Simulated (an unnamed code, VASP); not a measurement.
## One calculation of H4C, two programs

```
C H
1.0
     7.95811    0.00000    0.00000
     0.00000    7.95811    0.00000
     0.00000    0.00000    7.95811
C H
8 32
Direct
  0.69428 0.84064 0.25981
  0.96429 0.50212 0.51951
  0.09439 0.35619 0.00140
  0.28916 0.90305 0.92001
  0.34950 0.11704 0.45162
  0.47000 0.58521 0.62300
  0.60425 0.39571 0.10382
  0.81018 0.00158 0.77511
  0.73583 0.92587 0.35810
  0.58945 0.76625 0.30602
  0.79701 0.75740 0.22498
  0.65461 0.91256 0.15074
  0.03361 0.58506 0.43581
  0.05184 0.42534 0.59091
  0.88287 0.42104 0.44549
  0.88872 0.57695 0.60534
  0.20347 0.35653 0.91894
  0.07466 0.48188 0.05177
  0.11544 0.26869 0.10444
  0.98416 0.31761 0.93047
  0.18312 0.91958 0.00461
  0.34634 0.02469 0.89482
  0.24563 0.84803 0.80275
  0.38133 0.82022 0.97760
  0.24703 0.15691 0.53281
  0.30836 0.01276 0.37330
  0.45522 0.07679 0.52842
  0.38794 0.22120 0.37197
  0.51752 0.71384 0.62139
  0.34477 0.58238 0.56735
  0.46301 0.54030 0.75209
  0.55440 0.50477 0.55130
  0.47858 0.44507 0.12878
  0.67680 0.39366 0.22028
  0.66790 0.47625 0.01347
  0.59451 0.26808 0.05357
  0.85902 0.02703 0.90013
  0.73715 0.88602 0.77745
  0.91448 0.98819 0.68791
  0.73028 0.10524 0.73543
```

Alike in both runs: functional r2SCAN; dispersion D3(BJ); k mesh 1 × 1 × 1; occupations fermi-dirac, width 0.02 eV; no spin polarisation.

The unnamed code relaxed the structure, and its values are those at the end. VASP's run is a single point on that final structure, the one shown.

```csv
,VASP,unnamed code
version,VASP 6.6.1,unnamed code
potentials or method,"VASP PAW PBE potentials, release 64 (C_h, H_h)","scalar-relativistic, plane waves, PAW"
plane-wave cutoff (eV),1060,500
valence electrons in the cell,64,64
```

```tsv
	VASP	unnamed code	unnamed code less VASP
gap on the k mesh at the Fermi level (eV)	8.25	8.25	-0.008
rms of the force components (eV/Å)	0.038	0.040	+0.0021
```

VASP's potentials were made for PBE, not for r2SCAN. The unnamed code's warnings: dispersion damping borrowed, xc potential rough in thin density.

How long it took:

|  | unnamed code | VASP |
| --- | --- | --- |
| wall time | 238 s | not given |
| run on | 1 thread | 1 core |
| processor | Arm Neoverse V1 | Intel Xeon Platinum 8259CL (Skylake/Cascade Lake) |
| launch command | `dft run input.yaml --threads 1 --pin off --max-ram 3072MiB --backend cpu --events-out ev --progress --plain --runs-dir out` | `mpirun -np 1 vasp_gam > vasp.out` |

Each time is that of a single run on a host shared with other jobs, which can slow it. The unnamed code's time covers its whole relaxation, of 10 steps. The unnamed code was a development build.
